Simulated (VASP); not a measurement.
# Fe (Fd-3m) in VASP: further runs, part 2 of 2

VASP 6.6.1. Earlier steps stand in the parts before.

## Step 3: Electric field gradients, PBE, collinear spin, ferromagnetic start (15.04 Å³/atom)

This run uses another cell than the first one, of 15.04 Å³/atom.

Contents of INCAR:

```
ALGO = Normal
EDIFF = 1E-8
ENCUT = 520
GGA = PE
ISIF = 2
ISMEAR = -1
ISPIN = 2
LASPH = True
LCHARG = False
LEFG = True
LMAXMIX = 4
LORBIT = 11
LREAL = False
LWAVE = False
MAGMOM = 3 3
NBANDS = 19
NELM = 150
PREC = Accurate
SIGMA = 0.03
```

Contents of KPOINTS:

```
k-points
0
Gamma
  13 13 13
```

Contents of POSCAR:

```
Fe
1.0
    0.0000000000      2.4682083919      2.4682083919
    2.4682083919      0.0000000000      2.4682083919
    2.4682083919      2.4682083919      0.0000000000
Fe
2
Direct
    0.0000000000      0.0000000000      0.0000000000
    0.2500000000      0.2500000000      0.2500000000
```

Potentials or basis: VASP PAW PBE potentials, release 64 (Fe).

Command:

```console
> cat potpaw_PBE.64/Fe/POTCAR > POTCAR
> mpirun -np 1 vasp_std > vasp.out
```

OUTCAR:

```text
EDIFF = 1E-8
   ENCUT = 520
   GGA = PE
   ISIF = 2
   ISMEAR = -1
   ISPIN = 2
   LASPH = True
   LORBIT = 11
   LREAL = False
   NELM = 150
   PREC = Accurate

 ion  position               nearest neighbor table
   1  0.000  0.000  0.000-   2 2.14   2 2.14   2 2.14   2 2.14
   2  0.250  0.250  0.250-   1 2.14   1 2.14   1 2.14   1 2.14

  LATTYP: Found a face centered cubic cell.
 ALAT       =     4.9364167838

  Lattice vectors:

 A1 = (   0.0000000000,   2.4682083919,   2.4682083919)
 A2 = (   2.4682083919,   0.0000000000,   2.4682083919)
 A3 = (   2.4682083919,   2.4682083919,   0.0000000000)

[... 1303 lines left out ...]

 Electric field gradients after diagonalization (V/A^2)
 (convention: |V_zz| > |V_xx| > |V_yy|)
----------------------------------------------------------------------
 ion       V_xx      V_yy      V_zz     asymmetry (V_yy - V_xx)/ V_zz
----------------------------------------------------------------------
   1      -0.000    -0.000     0.000       0.000
   2      -0.000    -0.000     0.000       0.000
----------------------------------------------------------------------

           NMR quadrupolar parameters

 Cq : quadrupolar parameter    Cq=e*Q*V_zz/h
 eta: asymmetry parameters     (V_yy - V_xx)/ V_zz
 Q  : nuclear electric quadrupole moment in mb (millibarn)
----------------------------------------------------------------------
 ion       Cq(MHz)       eta       Q (mb)
----------------------------------------------------------------------
   1       0.000       0.000       1.000
   2       0.000       0.000       1.000
----------------------------------------------------------------------

 total charge

# of ion       s       p       d       tot
------------------------------------------
    1        0.570   0.413   6.425   7.408
    2        0.570   0.413   6.425   7.408
--------------------------------------------------
tot          1.139   0.827  12.851  14.817

 magnetization (x)

# of ion       s       p       d       tot
------------------------------------------
    1        0.000   0.000  -0.000  -0.000
    2        0.000   0.000  -0.000  -0.000
--------------------------------------------------
tot          0.000   0.000  -0.000  -0.000
```

OSZICAR:

```text
N       E                     dE             d eps       ncg     rms          rms(c)
DAV:   1     0.885647236113E+02    0.88565E+02   -0.74634E+03  6512   0.104E+03
DAV:   2    -0.100128576964E+02   -0.98578E+02   -0.86756E+02  6399   0.198E+02
DAV:   3    -0.138302716890E+02   -0.38174E+01   -0.36551E+01  7183   0.524E+01
DAV:   4    -0.138662509800E+02   -0.35979E-01   -0.35963E-01  7279   0.488E+00
DAV:   5    -0.138667144696E+02   -0.46349E-03   -0.46348E-03  7252   0.508E-01    0.170E+01
DAV:   6    -0.141133963148E+02   -0.24668E+00   -0.67701E+00  7729   0.456E+01    0.370E+00
DAV:   7    -0.139518338328E+02    0.16156E+00   -0.79959E-01  7708   0.165E+01    0.263E+00
DAV:   8    -0.139577020866E+02   -0.58683E-02   -0.20750E-02  8342   0.218E+00    0.115E+00
DAV:   9    -0.139637077620E+02   -0.60057E-02   -0.70104E-03  8809   0.130E+00    0.693E-01
DAV:  10    -0.139661840443E+02   -0.24763E-02   -0.30936E-03  9335   0.937E-01    0.911E-02
DAV:  11    -0.139662407578E+02   -0.56713E-04   -0.21721E-04  7986   0.148E-01    0.786E-02
DAV:  12    -0.139662735822E+02   -0.32824E-04   -0.28397E-05  9392   0.895E-02    0.123E-02
DAV:  13    -0.139662759435E+02   -0.23613E-05   -0.33688E-06  8980   0.181E-02    0.654E-03
DAV:  14    -0.139662761803E+02   -0.23681E-06   -0.11255E-07  7727   0.404E-03    0.173E-03
DAV:  15    -0.139662763665E+02   -0.18618E-06   -0.36092E-08  7763   0.236E-03    0.539E-04
DAV:  16    -0.139662764663E+02   -0.99847E-07   -0.71294E-09  5132   0.162E-03    0.140E-04
DAV:  17    -0.139662764776E+02   -0.11259E-07   -0.29311E-09  3672   0.555E-04    0.999E-05
DAV:  18    -0.139662764792E+02   -0.16055E-08   -0.19085E-10  3578   0.126E-04
   1 F= -.13966276E+02 E0= -.13962500E+02  d E =-.755282E-02  mag=    -0.0000
```

stdout:

```text
POSCAR found type information on POSCAR Fe
 POSCAR found :  1 types and       2 ions
 scaLAPACK will be used
 LDA part: xc-table for (Slater+PW92), standard interpolation
 POSCAR, INCAR and KPOINTS ok, starting setup
 FFT: planning ... GRIDC
 FFT: planning ... GRID_SOFT
 FFT: planning ... GRID
 WAVECAR not read
 entering main loop
ion   1

ion   2
```

Run time: 57 s. Hardware: 1 thread of Intel Xeon 6975P-C (Granite Rapids), shared host; peak memory 0.21 GiB.

What came out:

* Free energy: -13.9663 eV
* Pressure: -6.7 GPa
* Band gap on the k mesh: zero (filled and empty bands overlap)
* Net moment: 0.00 μB per cell
* Largest electric field gradient by atom: under 0.05 V/Å² on every atom
* Valence electrons inside the program's atomic spheres: Fe 7.41

Caveat: the cell stands under tension; the moments typed at the start vanished in this run.

## Step 4: Single point, PBE, collinear spin, ferromagnetic start

This run uses another cell than the first one, of 14.46 Å³/atom.

Contents of POSCAR:

```
Fe
1.0
    0.0000000000      2.4361501089      2.4361501089
    2.4361501089      0.0000000000      2.4361501089
    2.4361501089      2.4361501089      0.0000000000
Fe
2
Direct
    0.0000000000      0.0000000000      0.0000000000
    0.2500000000      0.2500000000      0.2500000000
```

Contents of INCAR.step1:

```
SYSTEM = Fe
  PREC = Accurate
  ENCUT = 520
  EDIFF = 1E-6
  ISMEAR = -1
  SIGMA = 0.03
  LREAL = .False.
  LASPH = .True.
  NELM = 150
  ALGO = Normal
  ISIF = 2
  LWAVE = .False.
  LCHARG = .True.
  ISPIN = 2
  MAGMOM = 3 3
  LMAXMIX = 4
  GGA = PE
  NBANDS = 19
```

Contents of KPOINTS.step1:

```
Automatic mesh
0
Gamma
  13 13 13
  0 0 0
```

Contents of INCAR.step2:

```
SYSTEM = Fe
  PREC = Accurate
  ENCUT = 520
  EDIFF = 1E-6
  ISMEAR = -5
  SIGMA = 0.03
  LREAL = .False.
  LASPH = .True.
  NELM = 150
  ALGO = Normal
  ISIF = 2
  LWAVE = .False.
  LCHARG = .False.
  ISPIN = 2
  MAGMOM = 3 3
  LORBIT = 11
  LMAXMIX = 4
  GGA = PE
  NBANDS = 19
  NEDOS = 1001
  ICHARG = 11
```

Contents of KPOINTS.step2:

```
Automatic mesh
0
Gamma
  20 20 20
  0 0 0
```

Command:

```console
> cat potpaw_PBE.64/Fe/POTCAR > POTCAR
> cp INCAR.step1 INCAR
> cp KPOINTS.step1 KPOINTS
> mpirun -np 1 vasp_std > vasp.out
> cp INCAR.step2 INCAR
> cp KPOINTS.step2 KPOINTS
> mpirun -np 1 vasp_std > vasp.out
```

Wall time 1.8 min (1 thread of Intel Xeon 6975P-C (Granite Rapids), shared host); peak memory 0.31 GiB.

It converged, with:

| Property | Result |
| --- | --- |
| Net moment | 0.00 μB per cell |
| Valence electrons inside the program's atomic spheres | Fe 7.48 |

Levels at points of the mesh, in eV from the Fermi level:
Spin up:
| k point | band 5 | band 6 | band 7 | band 8 | band 9 | band 10 | band 11 | band 12 |
| --- | --- | --- | --- | --- | --- | --- | --- | --- |
| (0.00, 0.00, 0.00) | -2.42 | -2.42 | -0.38 | -0.38 | -0.38 | 1.24 | 1.24 | 14.31 |
| (0.50, 0.00, 0.00) | -2.44 | -2.44 | -1.06 | 0.19 | 0.19 | 1.00 | 1.00 | 2.49 |
| (0.50, 0.50, 0.00) | -1.36 | -1.36 | -0.71 | -0.71 | 1.20 | 1.20 | 2.75 | 2.75 |
Spin down:
```tsv
k point	band 6	band 7	band 8	band 9	band 10	band 11
(0.00, 0.00, 0.00)	-2.42	-0.38	-0.38	-0.38	1.24	1.24
(0.50, 0.00, 0.00)	-2.44	-1.06	0.19	0.19	1.00	1.00
(0.50, 0.50, 0.00)	-1.36	-0.71	-0.71	1.20	1.20	2.75
```

Caveat: the moments typed at the start vanished in this run.
